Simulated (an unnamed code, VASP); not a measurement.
## SiHgRh in VASP and in the unnamed code

The input INCAR:

```
SYSTEM = SiHgRh
PREC = Accurate
ENCUT = 600
EDIFF = 1E-7
ISMEAR = 0
SIGMA = 0.1
LREAL = .FALSE.
LASPH = .TRUE.
NELM = 100
ALGO = Fast
ISIF = 3
LWAVE = .FALSE.
LCHARG = .FALSE.
GGA = PE
IBRION = 2
NSW = 100
EDIFFG = -0.01
```

The input KPOINTS:

```
Automatic mesh
0
G
  12 12 16
  0 0 0
```

The input POSCAR:

```
SiHgRh
1.0
    4.4461385386      0.0000000000      0.0000000000
   -2.2230692693      3.8504689232      0.0000000000
    0.0000000000      0.0000000000      2.8903145004
Si Hg Rh
1 1 1
Direct
    0.3333333333      0.6666666667      0.5000000000
    0.0000000000      0.0000000000      0.5000000000
    0.6666666667      0.3333333333      0.0000000000
```

Input for the unnamed code:

```yaml
crystal:
  lattice:
    - [4.4461385386, 0.0, 0.0]
    - [-2.2230692693, 3.8504689232, 0.0]
    - [0.0, 0.0, 2.8903145004]
  atoms:
    - { symbol: Si, position: [0.3333333333, 0.6666666667, 0.5] }
    - { symbol: Hg, position: [0.0, 0.0, 0.5] }
    - { symbol: Rh, position: [0.6666666667, 0.3333333333, 0.0] }
basis:
  ecutwfc: 420
kpoints:
  mp_grid: { grid: [12, 12, 16] }
hamiltonian:
  xc: pbe
scf:
  occupations: { method: gaussian, width: 0.1 }
output:
  forces: true
  stress: true
  eigenvalues: true
  write_density: true
  write_potential: true
  elf: true
  volumetric_format: npy
relax:
  adjacent_minimum: "off"
  f_tol: 0.01
  max_steps: 80
  cell: { stress_tol: 0.05 }
```

Change from the starting cell: species swapped into the CeNiAs type (P-6m2, No. 187).

Alike in both runs: task relaxation of cell and atoms; functional PBE; k mesh 12 × 12 × 16; occupations gaussian, width 0.1 eV; no spin polarisation.

|  | VASP | unnamed code |
| --- | --- | --- |
| version | VASP 6.6.1 | unnamed code |
| potentials or method | VASP PAW PBE potentials, release 64 (Si, Hg, Rh_pv) | scalar-relativistic, plane waves, PAW |
| plane-wave cutoff (eV) | 600 | 420 |
| valence electrons in the cell | 31 | 41 |

The unnamed code gave:

```
gap on the k mesh at the Fermi level, each at its own relaxed structure (eV)  : none
relaxed volume (Å³/atom)                                                      : 16.48
relaxed length of the cell vector where the two differ most in proportion (Å) : 4.463
```

What did VASP give for the same quantities?

gap on the k mesh at the Fermi level, each at its own relaxed structure (eV): none; relaxed volume (Å³/atom): 16.58; relaxed length of the cell vector where the two differ most in proportion (Å): 4.473.

A gap of «none» marks a metal or a gap that the smearing closes. VASP's potentials hold 31 valence electrons a cell and the unnamed code's 41, so a difference there can come from the potentials and not from the codes.

Spin-orbit coupling is off throughout.

Run times:

|  | VASP | unnamed code |
| --- | --- | --- |
| wall time | not given | 113 s |
| run on | 1 core | 1 thread |
| processor | Intel Xeon 8259CL | Arm Neoverse V2 |
| launch command | `mpirun -np 1 vasp_std > vasp.out` | `dft run input.yaml --threads 1 --pin off --max-ram 2560MiB --backend cpu --events-out ev --progress --plain --runs-dir out` |

Each run was timed once on a host shared with other jobs, which can slow it. The unnamed code's time covers its whole relaxation, of 5 steps. The unnamed code was a development build. These times show the scale of the cost.
